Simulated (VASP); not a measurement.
LiNbO3: single point with PBE0

Crystal: LiNbO3.

```
Li Nb O
1.0
     2.59495    1.49820    4.67222
    -5.18990    2.99639    9.34445
     0.00000   -5.99278    9.34445
Li Nb O
8 8 24
Direct
  0.71839 0.35912 0.35918
  0.21839 0.10918 0.10912
  0.71839 0.35912 0.85918
  0.21839 0.10918 0.60912
  0.71839 0.85912 0.35918
  0.21839 0.60918 0.10912
  0.71839 0.85912 0.85918
  0.21839 0.60918 0.60912
  0.99950 0.49992 0.49995
  0.49950 0.24995 0.24992
  0.99950 0.49992 0.99995
  0.49950 0.24995 0.74992
  0.99950 0.99992 0.49995
  0.49950 0.74995 0.24992
  0.99950 0.99992 0.99995
  0.49950 0.74995 0.74992
  0.27813 0.32123 0.44433
  0.64200 0.44467 0.13961
  0.89017 0.13940 0.32078
  0.39017 0.07078 0.38940
  0.77813 0.19433 0.07123
  0.14200 0.38961 0.19467
  0.27813 0.32123 0.94433
  0.64200 0.44467 0.63961
  0.89017 0.13940 0.82078
  0.39017 0.07078 0.88940
  0.77813 0.19433 0.57123
  0.14200 0.38961 0.69467
  0.27813 0.82123 0.44433
  0.64200 0.94467 0.13961
  0.89017 0.63940 0.32078
  0.39017 0.57078 0.38940
  0.77813 0.69433 0.07123
  0.14200 0.88961 0.19467
  0.27813 0.82123 0.94433
  0.64200 0.94467 0.63961
  0.89017 0.63940 0.82078
  0.39017 0.57078 0.88940
  0.77813 0.69433 0.57123
  0.14200 0.88961 0.69467
```

```
Program                            : VASP 6.6.1
Task                               : single point
Functional                         : PBE0
Potentials or basis                : VASP PAW PBE potentials, release 64 (Li_sv, Nb_sv, O)
Cutoff                             : 650 eV
k mesh                             : 1 × 1 × 1, shifted
Occupations                        : fermi-dirac, width 0.01 eV
Spin                               : no spin polarisation
Dipole correction                  : no
Grid for exact exchange (PRECFOCK) : Fast
Further INCAR settings             : LREAL = Auto; ALGO = Normal; EDIFF = 1e-06; NBANDS = 162; ISYM = -1
Share of exact exchange            : 0.25
```

```yaml
Pressure: -8.3 GPa
Largest_force: 0.412 eV/Å
Band_gap_on_the_k_mesh: 6.03 eV
```

Forces on the atoms (eV/Å):
```
Li  -0.005 -0.005 -0.001
Li  -0.006 -0.002 -0.001
Li  -0.005 -0.005 -0.001
Li  -0.006 -0.002 -0.001
Li  -0.005 -0.005 -0.001
Li  -0.006 -0.002 -0.001
Li  -0.005 -0.005 -0.001
Li  -0.006 -0.002 -0.001
Nb   0.021  0.011 -0.187
Nb   0.020  0.012 -0.187
Nb   0.021  0.011 -0.187
Nb   0.020  0.012 -0.187
Nb   0.021  0.011 -0.187
Nb   0.020  0.012 -0.187
Nb   0.021  0.011 -0.187
Nb   0.020  0.012 -0.187
O   -0.368  0.114  0.087
O    0.292  0.286  0.054
O    0.047 -0.384  0.047
O   -0.309  0.232  0.047
O   -0.085 -0.375  0.087
O    0.394  0.110  0.054
O   -0.368  0.114  0.087
O    0.292  0.286  0.054
O    0.047 -0.384  0.047
O   -0.309  0.232  0.047
O   -0.085 -0.375  0.087
O    0.394  0.110  0.054
O   -0.368  0.114  0.087
O    0.292  0.286  0.054
O    0.047 -0.384  0.047
O   -0.309  0.232  0.047
O   -0.085 -0.375  0.087
O    0.394  0.110  0.054
O   -0.368  0.114  0.087
O    0.292  0.286  0.054
O    0.047 -0.384  0.047
O   -0.309  0.232  0.047
O   -0.085 -0.375  0.087
O    0.394  0.110  0.054
```

Stress tensor (GPa, compression positive):
```
-8.56  0.10  0.07
 0.10 -8.68  0.04
 0.07  0.04 -7.56
```

Levels at points of the mesh, in eV from the valence-band top:
```csv
k point,band 133,band 134,band 135,band 136,band 137,band 138,band 139,band 140
"(0.25, 0.25, 0.25)",-0.13,-0.08,0.00,0.00,6.03,6.11,6.11,6.21
```

Wall time 16 min on 1 thread of Intel(R) Xeon(R) 6975P-C (Granite Rapids) (shared host), peak memory 0.97 GiB.

Caveat: the cell stands under tension; the PAW data sets were made with another functional, which shifts forces and pressure a little; a shifted mesh leaves out Γ, where band edges can lie. A k mesh can miss the band edges.
